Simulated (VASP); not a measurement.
Wanted: the native input for a VASP 6.6.1 run.

```yaml
Task: single point
Functional: PBEsol
Potentials_or_basis: VASP PAW PBE potentials, release 64 (Co_sv, C)
Cutoff: 520 eV
k_mesh: 12 × 12 × 1
Occupations: gaussian, width 0.1 eV
Spin: collinear spin, ferromagnetic start
Starting_moments: "[1.94, 1.89, 1.88, 1.92, 2.0] μB"
Dipole_correction: yes
Further_INCAR_settings: ALGO = Normal; EDIFF = 1e-06; NBANDS = 48; NELMDL = -8
```

The structure of Co4C lies in POSCAR:

```
Co4C
1.0
    2.4564222732      0.0000000000      0.0000000000
   -1.2282111366      2.1273240910      0.0000000000
    0.0000000000      0.0000000000     24.9541203316
Co C
4 1
Direct
    0.6666666667      0.3333333333      0.3406251107
    0.3333333333      0.6666666667      0.4201593419
    0.6666666667      0.3333333333      0.4992249583
    0.3333333333      0.6666666667      0.5850433724
    0.0000000000      0.0000000000      0.6280213822
```

The input as run:

INCAR

```
PREC = Accurate
ENCUT = 520
EDIFF = 1E-6
ISMEAR = 0
SIGMA = 0.1
LREAL = F
LASPH = T
NELM = 200
ALGO = Normal
ISIF = 2
LWAVE = F
LCHARG = F
ISPIN = 2
MAGMOM = 1.94 1.89 1.88 1.92 2
LORBIT = 11
LMAXMIX = 4
LDIPOL = T
IDIPOL = 3
DIPOL = 0.5 0.5 0.495
GGA = PS
NBANDS = 48
GGA_COMPAT = F
NELMDL = -8
```

KPOINTS

```
regular mesh
0
Gamma
  12 12 1
```

Potentials or basis: VASP PAW PBE potentials, release 64 (Co_sv, C).

Command:

```console
$ cat potpaw_PBE.64/Co_sv/POTCAR potpaw_PBE.64/C/POTCAR > POTCAR
$ mpirun -np 1 vasp_std > vasp.out
```

It gave:

```
Largest force                                         : 0.252 eV/Å
Net moment                                            : 5.56 μB per cell
Site moments                                          : Co +1.74, +1.69, +1.71, +0.36; C +0.10 μB
Valence electrons inside the program's atomic spheres : Co 15.04, 15.07, 15.05, 15.35; C 2.31
```

Caveat: the PAW data sets were made with another functional, which shifts forces and pressure a little.

Run time: 7.1 min on 1 thread of Intel(R) Xeon(R) 6975P-C (Granite Rapids), on a shared host, peak memory 0.39 GiB.
